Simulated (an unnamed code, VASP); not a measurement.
# Two plane-wave programs on Mo2N

The input INCAR:

```
PREC = Accurate
ENCUT = 520
EDIFF = 1E-6
ISMEAR = 0
SIGMA = 0.1
LREAL = False
LASPH = True
NELM = 120
ALGO = Normal
ISIF = 2
LWAVE = False
LCHARG = False
LDIPOL = True
IDIPOL = 3
DIPOL = 0.5 0.5 0.273
GGA = PE
IVDW = 12
NBANDS = 24
GGA_COMPAT = False
NELMDL = -8
```

The input KPOINTS:

```
Automatic mesh
0
Gamma
  12 12 1
```

The input POSCAR:

```
Mo2N
1.0
    2.7716718173      0.0000000000      0.0000000000
   -1.3858359087      2.4003382048      0.0000000000
    0.0000000000      0.0000000000     19.8208735580
Mo N
2 1
Direct
    0.3333333333      0.6666666667      0.3441257792
    0.6666666667      0.3333333333      0.2018074525
    0.0000000000      0.0000000000      0.2729666159
```

Input for the unnamed code:

```yaml
crystal:
  lattice:
    - [2.7716718394, 0.0, 0.0]
    - [-1.3858359197, 2.4003382239, 0.0]
    - [0.0, 0.0, 19.820873402]
  atoms:
    - { symbol: Mo, position: [0.3333333333, 0.6666666667, 0.3441257741] }
    - { symbol: Mo, position: [0.6666666667, 0.3333333333, 0.2018074541] }
    - { symbol: "N", position: [0.0, 0.0, 0.2729666141] }
basis:
  ecutwfc: 420
kpoints:
  mp_grid: { grid: [12, 12, 1] }
hamiltonian:
  xc: pbe
  pseudopotentials: { kind: paw, paw: { folder: soft_1 } }
  dispersion: d3bj
scf:
  occupations: { method: gaussian, width: 0.1 }
output:
  forces: true
  eigenvalues: true
efield:
  axis: 3
  dipole_correction: true
  ramp_width: 0.04
```

Alike in both runs: task single point; functional PBE; dispersion D3(BJ); k mesh 12 × 12 × 1; occupations gaussian, width 0.1 eV; no spin polarisation.

```csv
,VASP,unnamed code
version,VASP 6.6.1,unnamed code
potentials or method,"VASP PAW PBE potentials, release 64 (Mo_sv, N), cutoff 520 eV","scalar-relativistic, plane waves, PAW"
valence electrons in the cell,33,33
```

The unnamed code gave:

```
gap on the k mesh at the Fermi level (eV) : none
rms of the force components (eV/Å)        : 0.047
```

**Question.** What did VASP give for the same quantities?

**Answer.** gap on the k mesh at the Fermi level (eV): none; rms of the force components (eV/Å): 0.026.

Atom by atom the forces differ by 0.021 eV/Å (rms over components). A gap of «none» marks a metal or a gap that the smearing closes.

Cost of the runs:

- unnamed code: 6.3 s of wall time on 1 thread of an Arm Neoverse V2, started by `dft run input.yaml --threads 1 --pin off --max-ram 3072MiB --backend cpu --events-out ev --progress --plain --runs-dir out`.

Each time is that of a single run on a host shared with other jobs, which can slow it. A time includes anything else that the run computed. The unnamed code was a development build.
